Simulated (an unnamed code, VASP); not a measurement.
# TaSnO: VASP beside the unnamed code

```xyz
6
Lattice="4.0420 0.0000 0.0000 0.0000 4.0420 0.0000 0.0000 0.0000 7.7520" Properties=species:S:1:pos:R:3 pbc="T T T"
Ta    0.0000    0.0000    5.8064
Ta    0.0000    0.0000    1.9457
Sn    2.0210    2.0210    6.3181
Sn    2.0210    2.0210    1.4339
O     0.0000    0.0000    0.0000
O     0.0000    0.0000    3.8760
```

Change from the starting cell: the structure that the rattled cell fell into.

Alike in both runs: functional PBE; k mesh 8 × 8 × 4; occupations gaussian, width 0.1 eV; no spin polarisation.

The unnamed code relaxed the structure, and its values are those at the end. VASP's run is a single point on that final structure, the one shown.

```csv
,VASP,unnamed code
version,VASP 6.6.1,unnamed code
potentials or method,"VASP PAW PBE potentials, release 64 (Ta_pv, Sn_d, O)","scalar-relativistic, plane waves, PAW"
plane-wave cutoff (eV),520,420
valence electrons in the cell,62,66
```

The unnamed code gave:

* gap on the k mesh at the Fermi level (eV): none
* pressure (GPa): 0.0

Task: What did VASP give for the same quantities?

Result: gap on the k mesh at the Fermi level (eV): none; pressure (GPa): 0.2.

A gap of «none» marks a metal or a gap that the smearing closes. VASP's potentials hold 62 valence electrons a cell and the unnamed code's 66, so a difference there can come from the potentials and not from the codes.

Spin-orbit coupling is off throughout.

Time and hardware:

- unnamed code: 50 s of wall time on 1 thread of an Arm Neoverse V2, started by `dft run input.yaml --threads 1 --pin off --max-ram 2560MiB --backend cpu --events-out ev --progress --plain --runs-dir out`.

Each run was timed once on a host shared with other jobs, which can slow it. The unnamed code's time covers its whole relaxation, of 4 steps. The unnamed code was a development build.
